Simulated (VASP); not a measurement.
## SnTe: elastic constants with LDA

Crystal: SnTe.

```
Sn Te
1.0
     3.11814    3.11814    0.00000
    -3.11814    3.11814    0.00000
     0.00000    3.11814    3.11814
Sn Te
1 1
Cartesian
  0.0000 0.0000 0.0000
  0.0000 3.1181 0.0000
```

```yaml
Program: VASP 6.6.1
Task: elastic constants
Functional: LDA
Potentials_or_basis: VASP PAW LDA potentials, release 64 (Sn_d, Te)
Cutoff: 500 eV
k_mesh: 10 × 10 × 10
Occupations: gaussian, width 0.01 eV
Spin: no spin polarisation
Dipole_correction: no
Ions_in_elastic_constants: relaxed
Further_INCAR_settings: ALGO = Normal; EDIFF = 1e-08; NBANDS = 17; IBRION = 6; POTIM = 0.015; NSW = 1; ISIF = 3
```

The elastic constants C11, C12, C44 are 146, 4, 18 GPa. The voigt bulk modulus is 51 GPa and the highest phonon frequency at Γ, LO-TO splitting left out is 29 cm⁻¹.

Phonon frequencies in cm⁻¹ (negative: imaginary):
| q point | frequencies |
| --- | --- |
| (0.000, 0.000, 0.000) | -1 -1 -1 29 29 29 |

Elastic tensor in Voigt notation (GPa, in the Cartesian axes of the cell as first typed):
```
146   4   4   0   0   0
  4 146   4   0   0   0
  4   4 146   0   0   0
  0   0   0  18   0   0
  0   0   0   0  18   0
  0   0   0   0   0  18
```

Clamped-ion elastic tensor (GPa):
```
146   4   4   0   0   0
  4 146   4   0   0   0
  4   4 146   0   0   0
  0   0   0  18   0   0
  0   0   0   0  18   0
  0   0   0   0   0  18
```

Run time: 30 min on 1 thread of Oxide Virtual Turin-like Processor, on a shared host, peak memory 0.49 GiB.
